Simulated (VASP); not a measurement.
Crystal: MoSe.

```
Mo Se
1.0
     0.00000    2.83929    2.83929
     2.83929    0.00000    2.83929
     2.83929    2.83929    0.00000
Mo Se
1 1
Direct
  0.00000 0.00000 0.00000
  0.25000 0.25000 0.25000
```

Base run:

* Program: VASP 6.6.1
* Functional: PBE
* Potentials or basis: VASP PAW PBE potentials, release 64 (Mo_sv, Se)
* Cutoff: 520 eV
* k mesh: 12 × 12 × 12
* Occupations: gaussian, width 0.1 eV
* Spin: collinear spin
* Starting moments: [1.13, 0.0] μB
* Fixed moment: 1.5 μB

Its results: pressure 1.2 GPa; site moments Mo +1.29; Se -0.01 μB.

Problem. The run is repeated on the same cell with these changes: fixed moment from 1.5 μB to 0.38 μB; moments at the start from [1.13, 0.0] to [0.31, -0.01]. What comes out?

Solution. Pressure -1.3 GPa; site moments Mo +0.35; Se -0.01 μB.

Caveats: the total moment is fixed, so each spin has its own Fermi level and the state may be an excited one.

Cost: of two timed runs behind this (PBE single point; inputs of 2 atoms), the shorter needed 2 min of wall time and the longer 2.1 min, on one MPI rank of Intel Xeon Platinum 8488C (Sapphire Rapids). Launch command: `mpirun -np 1 vasp_std > vasp.out`. The hosts were shared with other jobs.
